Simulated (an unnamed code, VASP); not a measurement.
**One calculation of Na2ZnSb, two programs**

```
CELL_PARAMETERS angstrom
4.84982 3.91470 0.00000
4.84982 -3.91470 0.00000
0.00000 0.00000 -5.80383
ATOMIC_POSITIONS crystal
Sb 0.76858 0.23142 0.75000
Sb 0.23142 0.76858 0.25000
Zn 0.50000 0.50000 0.00000
Zn 0.50000 0.50000 0.50000
Na 0.31534 0.03424 0.75000
Na 0.68466 0.96576 0.25000
Na 0.03424 0.31534 0.25000
Na 0.96576 0.68466 0.75000
```

Alike in both runs: task single point; functional r2SCAN; k mesh 3 × 3 × 3; no spin polarisation.

|  | VASP | unnamed code |
| --- | --- | --- |
| version | VASP 6.6.1 | unnamed code |
| potentials or method | VASP PAW PBE potentials, release 64 (Sb, Zn, Na_pv) | PAW plane waves |
| plane-wave cutoff (eV) | 520 | 500 |
| occupations | fermi-dirac, width 0.1 eV | fermi-dirac |
| valence electrons in the cell | 62 | 90 |

The unnamed code gave:

| Property | Result |
| --- | --- |
| gap on the k mesh at the Fermi level (eV) | none |
| pressure (GPa) | -0.5 |
| traceless stress, the component that is largest in VASP (GPa) | 2.22 |
| rms of the force components (eV/Å) | 0.283 |

**Question.** What did VASP give for the same quantities?

**Answer.** gap on the k mesh at the Fermi level (eV): none; pressure (GPa): -0.4; traceless stress, the component that is largest in VASP (GPa): 2.30; rms of the force components (eV/Å): 0.297.

VASP's potentials were made for PBE, not for r2SCAN. Atom by atom the forces differ by 0.015 eV/Å (rms over components). A gap of «none» marks a metal or a gap that the smearing closes. VASP's potentials hold 62 valence electrons a cell and the unnamed code's 90, so a difference there can come from the potentials and not from the codes.

The k mesh is coarse, so the values compare programs but aren't converged. Spin-orbit coupling is off throughout.

Time and hardware:

- unnamed code: 15 s of wall time on 1 thread of an AMD EPYC 7R13 (Zen 3), started by `dft run input.yaml --threads 1 --pin off --max-ram 2560MiB --backend cpu --events-out ev --progress --plain --runs-dir out`.

Each run was timed once on a shared host, so it is rough. A time includes anything else that the run computed. The unnamed code was a development build. These times show the scale of the cost.
